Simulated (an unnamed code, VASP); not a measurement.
**Two plane-wave programs on PtSe2**

Contents of POSCAR:

```
PtSe2
1.0
    3.7240000000      0.0000000000      0.0000000000
   -1.8620000000      3.2250786037      0.0000000000
    0.0000000000      0.0000000000      5.0620000000
Pt Se
1 2
Direct
    0.0000000000      0.0000000000      0.0000000000
    0.6666666667      0.3333333333      0.7500000000
    0.3333333333      0.6666666667      0.2500000000
```

The input INCAR.step1:

```
ALGO     = Normal         # electronic algorithm
EDIFF    = 1E-5           # SCF threshold, eV
ENCUT    = 520            # plane-wave cutoff, eV
GGA      = PE             # functional
ISIF     = 2              # what is computed and relaxed
ISMEAR   = -1             # smearing method
LASPH    = True           # aspherical terms in the spheres
LREAL    = False          # projectors in reciprocal space
LWAVE    = True           # write WAVECAR
NBANDS   = 18             # bands
NELM     = 60             # most SCF steps
PREC     = Accurate       # precision mode
SIGMA    = 0.05           # smearing width, eV
```

Contents of INCAR.step2:

```
AEXX     = 0.25           # exact-exchange fraction
ALGO     = Normal         # electronic algorithm
EDIFF    = 1E-6           # SCF threshold, eV
ENCUT    = 520            # plane-wave cutoff, eV
GGA      = PE             # functional
HFSCREEN = 0.2            # screening, 1/A
ISIF     = 2              # what is computed and relaxed
ISMEAR   = -1             # smearing method
ISTART   = 1            
LASPH    = True           # aspherical terms in the spheres
LCHARG   = True           # write CHGCAR
LELF     = True           # ELF
LHFCALC  = True           # exact exchange
LREAL    = False          # projectors in reciprocal space
LVHAR    = True         
LWAVE    = False          # write WAVECAR
NBANDS   = 18             # bands
NELM     = 60             # most SCF steps
PREC     = Accurate       # precision mode
PRECFOCK = Normal       
SIGMA    = 0.05           # smearing width, eV
```

KPOINTS

```
k-points
0
Gamma
  4 4 3
```

input.yaml

```yaml
crystal:
  lattice:
    - [3.724, 0.0, 0.0]
    - [-1.862, 3.2250786037, 0.0]
    - [0.0, 0.0, 5.062]
  atoms:
    - { symbol: Pt, position: [0.0, 0.0, 0.0] }
    - { symbol: Se, position: [0.6666666667, 0.3333333333, 0.75] }
    - { symbol: Se, position: [0.3333333333, 0.6666666667, 0.25] }
hamiltonian:
  xc: { exchange: pbe, correlation: pbe, exx: { coeff: 0.25, omega: 0.2 } }
  pseudopotentials: { kind: paw }
kpoints:
  mp_grid: { grid: [4, 4, 3] }
scf:
  occupations: { method: fermi_dirac, width: 0.05 }
output:
  forces: true
  stress: true
  eigenvalues: true
```

Alike in both runs: task single point; functional PBE-based screened hybrid with a share of 0.25 of exact exchange and HFSCREEN = 0.2; k mesh 4 × 4 × 3; occupations fermi-dirac, width 0.05 eV; no spin polarisation.

|  | VASP | unnamed code |
| --- | --- | --- |
| version | VASP 6.6.1 | unnamed code |
| potentials or method | VASP PAW PBE potentials, release 64 (Pt, Se) | unnamed-code PAW |
| plane-wave cutoff (eV) | 520 | 420 |
| valence electrons in the cell | 22 | 50 |

|  | VASP | unnamed code | unnamed code less VASP |
| --- | --- | --- | --- |
| gap on the k mesh at the Fermi level (eV) | none | none | - |
| pressure (GPa) | 2.2 | 2.5 | +0.23 |
| traceless stress, the component that is largest in VASP (GPa) | -0.53 | -0.60 | -0.068 |
| rms of the force components (eV/Å) | 0.026 | 0.030 | +0.0041 |

VASP's potentials were made for PBE, not for PBE-based screened hybrid. Atom by atom the forces differ by 0.004 eV/Å (rms over components). A gap of «none» marks a metal or a gap that the smearing closes. The functional is the same, so the differences come from potentials, cutoffs and numerics. VASP's potentials hold 22 valence electrons a cell and the unnamed code's 50, so a difference there can come from the potentials and not from the codes.

The k mesh is coarse, so the values compare programs but aren't converged. Spin-orbit coupling is off throughout.

Cost of the runs:

- unnamed code: 10 s of wall time on 1 NVIDIA H100 GPU, with 2 threads of an AMD EPYC 7R13 (Zen 3).

Each run was timed once on a shared host, so it is rough. A time includes anything else that the run computed. The unnamed code was a development build. These times show the scale of the cost.
